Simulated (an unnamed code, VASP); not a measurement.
# Ga2AsP: VASP beside the unnamed code

```
P Ga As
1.0
     3.97837    0.00000    0.00000
     0.00000    3.97837    0.00000
     0.00000    0.00000    5.61712
P Ga As
1 2 1
Cartesian
  0.0000 0.0000 0.0000
  0.0000 1.9892 4.2636
  1.9892 0.0000 1.3535
  1.9892 1.9892 2.8086
```

Alike in both runs: task single point; functional PBE; k mesh 6 × 6 × 4; no spin polarisation.

```csv
,VASP,unnamed code
version,VASP 6.6.1,unnamed code
potentials or method,"VASP PAW PBE potentials, release 64 (P, Ga_d, As)","plane waves, PAW"
plane-wave cutoff (eV),520,420
occupations,"gaussian, width 0.01 eV",fixed
valence electrons in the cell,36,46
```

|  | VASP | unnamed code | unnamed code less VASP |
| --- | --- | --- | --- |
| gap on the k mesh at the Fermi level (eV) | 0.81 | 0.81 | +0.001 |
| pressure (GPa) | 0.1 | 0.0 | -0.10 |
| rms of the force components (eV/Å) | 0.006 | 0.000 | -0.0059 |

VASP's potentials hold 36 valence electrons a cell and the unnamed code's 46, so a difference there can come from the potentials and not from the codes.

How long it took:

- unnamed code: 3.3 s of wall time on 2 threads of an Arm Neoverse V2, started by `dft run input.yaml --threads 2 --pin off --max-ram 2764MiB --backend cpu --events-out ev --progress --plain --runs-dir out`.

Each time is that of a single run on a shared host, so it is rough. A run may also have computed things that aren't shown. The unnamed code was a development build.
